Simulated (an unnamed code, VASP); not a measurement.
# Be: VASP beside the unnamed code

```
CELL_PARAMETERS angstrom
2.19512 0.00000 0.00000
-1.09756 1.90103 0.00000
0.00000 0.00000 8.47424
ATOMIC_POSITIONS crystal
Be 0.33333 0.66667 0.10738
Be 0.66667 0.33333 0.60738
Be 0.33333 0.66667 0.39262
Be 0.66667 0.33333 0.89262
```

Alike in both runs: functional PBE; k mesh 24 × 24 × 6; occupations gaussian, width 0.1 eV; no spin polarisation.

The unnamed code relaxed the structure, and its values are those at the end. VASP's run is a single point on that final structure, the one shown.

|  | VASP | unnamed code |
| --- | --- | --- |
| version | VASP 6.6.1 | unnamed code |
| potentials or method | VASP PAW PBE potentials, release 64 (Be) | scalar-relativistic, plane waves, PAW |
| plane-wave cutoff (eV) | 520 | 420 |
| valence electrons in the cell | 8 | 8 |

|  | VASP | unnamed code | unnamed code less VASP |
| --- | --- | --- | --- |
| gap on the k mesh at the Fermi level (eV) | none | none | - |
| pressure (GPa) | 0.2 | 0.0 | -0.15 |
| rms of the force components (eV/Å) | 0.004 | 0.001 | -0.0027 |

A gap of «none» marks a metal or a gap that the smearing closes.
